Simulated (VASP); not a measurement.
Wanted: the native input for a VASP 6.6.1 run.

| Property | Result |
| --- | --- |
| Task | single point |
| Functional | LDA |
| Potentials or basis | VASP PAW LDA potentials, release 64 (W_sv, B) |
| Cutoff | 520 eV |
| k mesh | 3 × 3 × 3 |
| Occupations | gaussian, width 0.05 eV |
| Spin | no spin polarisation |
| Dipole correction | no |
| Further INCAR settings | LREAL = Auto; ALGO = Normal; EDIFF = 1e-06; NBANDS = 128 |

The structure of BW16 (a cell with a defect) lies in POSCAR:

```
BW16
1.0
    6.3200000000      0.0000000000      0.0000000000
    0.0000000000      6.3200000000      0.0000000000
    0.0000000000      0.0000000000      6.3200000000
W B
16 1
Direct
   -0.0020691456      0.0046131329      0.0071672468
    0.4978474684     -0.0037933544     -0.0109074367
   -0.0019879747      0.4968126582      0.0062180380
   -0.0020568038     -0.0386966772      0.5081689873
    0.2860795886      0.2509841772      0.2466476266
    0.4980776899      0.5045031646     -0.0109947785
    0.4978460443     -0.0057916139      0.5052753165
    0.7090667722      0.2503264241      0.2460841772
   -0.0014148734      0.5383245253      0.5072938291
    0.2543200949      0.7505340190      0.2480196203
    0.2445731013      0.2503045886      0.7474356013
    0.4982017405      0.5068686709      0.5055006329
    0.7420303797      0.7501537975      0.2481707278
    0.7520705696      0.2502514241      0.7467985759
    0.2522518987      0.7503689873      0.7644512658
    0.7438194620      0.7501431962      0.7643957278
    0.9973216772      0.2494164557      0.3772028481
```

The input as run:

INCAR

```
ALGO     = Normal         # electronic algorithm
EDIFF    = 1E-6           # SCF threshold, eV
ENCUT    = 520            # plane-wave cutoff, eV
ISIF     = 2              # what is computed and relaxed
ISMEAR   = 0              # smearing method
LASPH    = True           # aspherical terms in the spheres
LCHARG   = False          # write CHGCAR
LREAL    = Auto         
LWAVE    = False          # write WAVECAR
NBANDS   = 128            # bands
NELM     = 80             # most SCF steps
PREC     = Accurate       # precision mode
SIGMA    = 0.05           # smearing width, eV
```

KPOINTS

```
k-points
0
Gamma
  3 3 3
```

Potentials or basis: VASP PAW LDA potentials, release 64 (W_sv, B).

Launch:

```bash
$ cat potpaw_LDA.64/W_sv/POTCAR potpaw_LDA.64/B/POTCAR > POTCAR
$ mpirun -np 1 vasp_std > vasp.out
```

It gave:

The pressure is 7.5 GPa and the largest force is 0.082 eV/Å. The band gap on the k mesh is zero (an odd number of electrons rules out a gap without spin polarisation).

Caveat: spin-orbit coupling is left out, which moves the levels of the heavy elements.

Run time: 31 min on 1 thread of Intel Xeon 8259CL, on a shared host, peak memory 0.44 GiB.
